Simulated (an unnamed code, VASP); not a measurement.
# SiNi: VASP beside the unnamed code

Contents of POSCAR:

```
SiNi
1.0
    2.9427706600      0.0000000000      0.0000000000
    0.0000000000      3.2803255400      0.0000000000
    0.0000000000      0.0000000000      4.6774467600
Ni Si
2 2
Direct
    0.5000000000      0.5000000000      0.3424955900
    0.0000000000      0.0000000000      0.6575044100
    0.5000000000      0.5000000000      0.8431431600
    0.0000000000      0.0000000000      0.1568568400
```

The input INCAR.step1:

```
SYSTEM = SiNi
ALGO = Normal
EDIFF = 1E-5
ENCUT = 660
GGA = PE
GGA_COMPAT = .False.
ISMEAR = -1
ISPIN = 2
LASPH = .True.
LCHARG = .False.
LDAU = .True.
LDAUJ = 0 0
LDAUL = 2 -1
LDAUTYPE = 2
LDAUU = 2 0
LMAXMIX = 4
LREAL = .False.
LWAVE = .True.
MAGMOM = 1 1 0 0
NBANDS = 26
NELM = 200
PREC = Accurate
SIGMA = 0.05
```

The input INCAR.step2:

```
SYSTEM = SiNi
ALGO = Normal
EDIFF = 1E-6
ENCUT = 660
GGA_COMPAT = .False.
ISIF = 2
ISMEAR = -1
ISPIN = 2
ISTART = 1
LASPH = .True.
LCHARG = .False.
LDAU = .True.
LDAUJ = 0 0
LDAUL = 2 -1
LDAUPRINT = 1
LDAUTYPE = 2
LDAUU = 2 0
LMAXMIX = 4
LMIXTAU = .True.
LORBIT = 11
LREAL = .False.
LWAVE = .False.
MAGMOM = 1 1 0 0
METAGGA = R2SCAN
NBANDS = 26
NELM = 200
PREC = Accurate
SIGMA = 0.05
```

File KPOINTS:

```
k-points
0
Gamma
  9 8 6
  0 0 0
```

Contents of input.yaml:

```yaml
crystal:
  lattice:
    - [2.94277066, 0.0, 0.0]
    - [0.0, 3.28032554, 0.0]
    - [0.0, 0.0, 4.67744676]
  atoms:
    - { symbol: Ni, position: [0.5, 0.5, 0.34249559], spin: 1.0 }
    - { symbol: Ni, position: [0.0, 0.0, 0.65750441], spin: 1.0 }
    - { symbol: Si, position: [0.5, 0.5, 0.84314316] }
    - { symbol: Si, position: [0.0, 0.0, 0.15685684] }
hamiltonian:
  xc: r2scan
  pseudopotentials: { kind: paw }
  hubbard: { sites: [{ species: Ni, l: d, u_eff: 2.0 }] }
magnetization:
  spin_polarized: true
kpoints:
  mp_grid: { grid: [9, 8, 6] }
  band_path:
    path:
      - [[0.0, 0.0, 0.0], [0.5, 0.0, 0.0], [0.5, 0.5, 0.0], [0.0, 0.5, 0.0], [0.0, 0.0, 0.0], [0.0, 0.0, 0.5], [0.5, 0.0, 0.5], [0.5, 0.5, 0.5], [0.0, 0.5, 0.5], [0.0, 0.0, 0.5]]
      - [[0.0, 0.5, 0.0], [0.0, 0.5, 0.5]]
      - [[0.5, 0.0, 0.5], [0.5, 0.0, 0.0]]
      - [[0.5, 0.5, 0.0], [0.5, 0.5, 0.5]]
    npoints: 14
scf:
  occupations: { method: fermi_dirac, width: 0.05 }
  n_extra_bands: 10
output:
  forces: true
  stress: true
  eigenvalues: true
  fatbands: false
  write_density: true
  write_potential: true
  elf: true
  volumetric_format: npy
```

Alike in both runs: functional r2SCAN; k mesh 9 × 8 × 6; occupations fermi-dirac, width 0.05 eV; collinear spin; Hubbard terms Ni d U = 2.0 eV.

```csv
,VASP,unnamed code
version,VASP 6.6.1,unnamed code
potentials or method,"VASP PAW PBE potentials, release 64 (Ni, Si)",unnamed-code PAW
plane-wave cutoff (eV),660,500
valence electrons in the cell,28,44
task,single point,band structure
```

VASP gave:

| Property | Result |
| --- | --- |
| gap on the k mesh at the Fermi level (eV) | none |
| pressure (GPa) | -2.6 |
| traceless stress, the component that is largest in VASP (GPa) | -1.22 |
| rms of the force components (eV/Å) | 0.052 |
| net moment per atom (μB) | 0.00 |

Problem. Which values does the unnamed code return?

Solution. gap on the k mesh at the Fermi level (eV): none; pressure (GPa): -0.1; traceless stress, the component that is largest in VASP (GPa): -0.96; rms of the force components (eV/Å): 0.022; net moment per atom (μB): 0.00.

VASP's potentials were made for PBE, not for r2SCAN. The programs project onto different local orbitals, so the same U acts differently, and such runs can settle in different states. Atom by atom the forces differ by 0.037 eV/Å (rms over components). A gap of «none» marks a metal or a gap that the smearing closes. VASP's potentials hold 28 valence electrons a cell and the unnamed code's 44, so a difference there can come from the potentials and not from the codes.

Noted on the unnamed code's run: the magnetic or orbital state may not be the lowest.

Run times:

- unnamed code: 65 s of wall time on 2 threads of an Arm Neoverse V1, started by `dft run input.yaml --threads 2 --pin off --max-ram 5632MiB --backend cpu --events-out ev --progress --plain --runs-dir out`.

Each run was timed once on a host shared with other jobs, which can slow it. A time includes anything else that the run computed. The unnamed code was a development build.
